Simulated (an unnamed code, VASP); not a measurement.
# Ti in VASP and in the unnamed code

File INCAR:

```
SYSTEM = Ti
  PREC = Accurate
  ENCUT = 520
  EDIFF = 1E-7
  ISMEAR = 0
  SIGMA = 0.15
  LREAL = .FALSE.
  LASPH = .TRUE.
  NELM = 60
  ALGO = Fast
  ISIF = 2
  LWAVE = .FALSE.
  LCHARG = .FALSE.
  NBANDS = 12
```

File KPOINTS:

```
regular mesh
0
G
  20 20 20
  0 0 0
```

POSCAR

```
Ti
1.0
    0.0000000000      1.8604966477      2.0005340298
    1.8604966477      0.0000000000      2.0005340298
    1.8604966477      1.8604966477      0.0000000000
Ti
1
Direct
    0.0000000000      0.0000000000      0.0000000000
```

Input for the unnamed code:

```yaml
crystal:
  lattice:
    - [0.0, 1.8604966477, 2.0005340298]
    - [1.8604966477, 0.0, 2.0005340298]
    - [1.8604966477, 1.8604966477, 0.0]
  atoms:
    - { symbol: Ti, position: [0.0, 0.0, 0.0] }
basis:
  ecutwfc: 520.0
kpoints:
  mp_grid: { grid: [20, 20, 20] }
hamiltonian:
  xc: lda
  pseudopotentials: { kind: paw, paw: { folder: soft_1 } }
scf:
  occupations: { method: gaussian, width: 0.15 }
output:
  forces: true
  stress: true
  eigenvalues: true
```

Change from the starting cell: normal strain along x -0.0700, normal strain along y -0.0700.

Alike in both runs: task single point; functional LDA; k mesh 20 × 20 × 20; occupations gaussian, width 0.15 eV; no spin polarisation.

|  | VASP | unnamed code |
| --- | --- | --- |
| version | VASP 6.6.1 | unnamed code |
| potentials or method | VASP PAW LDA potentials, release 64 (Ti_sv), cutoff 520 eV | scalar-relativistic, plane waves, PAW |
| valence electrons in the cell | 12 | 12 |

```tsv
	VASP	unnamed code	unnamed code less VASP
gap on the k mesh at the Fermi level (eV)	none	none	-
pressure (GPa)	22.0	22.4	+0.46
traceless stress, the component that is largest in VASP (GPa)	-0.95	-0.88	+0.064
```

LDA's correlation is that of Perdew and Zunger in VASP and of Perdew and Wang (1992) in the unnamed code. A gap of «none» marks a metal or a gap that the smearing closes.

Cost of the runs:

|  | VASP | unnamed code |
| --- | --- | --- |
| wall time | not given | 2.4 s |
| run on | 1 core | 1 thread |
| processor | AMD EPYC 9R45 (Zen 5) | AMD EPYC 9R45 (Zen 5) |
| launch command | `mpirun -np 1 vasp_std > vasp.out` | `dft run input.yaml --threads 1 --pin off --max-ram 2048MiB --backend cpu --events-out ev --progress --plain --runs-dir out` |

Each run was timed once on a host shared with other jobs, which can slow it. A run may also have computed things that aren't shown. The unnamed code was a development build. These times show the scale of the cost.
